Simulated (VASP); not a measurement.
Input of a VASP 6.6.1 run:

Contents of POSCAR:

```
Si2Mo
1.0
   -1.6018812136      1.6018812136      3.9212716889
    1.6018812136     -1.6018812136      3.9212716889
    1.6018812136      1.6018812136     -3.9212716889
Si Mo
2 1
Direct
    0.3351230337      0.3351230337      0.0000000000
    0.6648769663      0.6648769663      0.0000000000
    0.0000000000      0.0000000000      0.0000000000
```

File INCAR.step1:

```
SYSTEM = Si2Mo
PREC     = Accurate       ! precision mode
ENCUT    = 450            ! plane-wave cutoff, eV
EDIFF    = 1E-5           ! SCF threshold, eV
ISMEAR   = 0              ! smearing method
SIGMA    = 0.05           ! smearing width, eV
LREAL    = .False.        ! projectors in reciprocal space
LASPH    = .True.         ! aspherical terms in the spheres
NELM     = 120            ! most SCF steps
ALGO     = Normal         ! electronic algorithm
ISIF     = 2              ! what is computed and relaxed
LWAVE    = .True.         ! write WAVECAR
LCHARG   = .False.        ! write CHGCAR
NBANDS   = 18             ! bands
GGA      = PE             ! functional
GGA_COMPAT= .False.      
KPAR     = 8
```

INCAR.step2

```
SYSTEM = Si2Mo
PREC     = Accurate       ! precision mode
ENCUT    = 450            ! plane-wave cutoff, eV
EDIFF    = 1E-6           ! SCF threshold, eV
ISMEAR   = 0              ! smearing method
SIGMA    = 0.05           ! smearing width, eV
LREAL    = .False.        ! projectors in reciprocal space
LASPH    = .True.         ! aspherical terms in the spheres
NELM     = 120            ! most SCF steps
ALGO     = Normal         ! electronic algorithm
ISIF     = 2              ! what is computed and relaxed
LWAVE    = .False.        ! write WAVECAR
LCHARG   = .False.        ! write CHGCAR
GGA      = PE             ! functional
LHFCALC  = .True.         ! exact exchange
AEXX     = 0.3            ! exact-exchange fraction
HFSCREEN = 0.20787        ! screening, 1/A
PRECFOCK = Normal       
NBANDS   = 18             ! bands
ISTART   = 1            
GGA_COMPAT= .False.      
KPAR     = 8
```

Contents of KPOINTS:

```
regular mesh
0
Gamma
  8 8 8
  0 0 0
```

Potentials or basis: VASP PAW PBE potentials, release 64 (Si, Mo_sv).

Command:

```console
$ cat potpaw_PBE.64/Si/POTCAR potpaw_PBE.64/Mo_sv/POTCAR > POTCAR
$ cp INCAR.step1 INCAR
$ mpirun -np 8 vasp_std > vasp.out
$ cp INCAR.step2 INCAR
$ mpirun -np 8 vasp_std > vasp.out
```

Q: Estimate the largest force.

A: 0.198 eV/Å.

Q: Estimate the pressure.

A: -4.5 GPa.

Forces in eV/Å, atoms in the order of the input:
```
Si   0.000  0.000  0.198
Si   0.000  0.000 -0.198
Mo   0.000  0.000  0.000
```

Caveat: the cell stands under tension; the PAW data sets were made with another functional, which shifts forces and pressure a little.

The VASP run behind this (3 atoms in its input) took 88 min of wall time on 8 MPI ranks of Intel Xeon Platinum 8375C (Ice Lake). The host was shared with other jobs, which can slow a run.
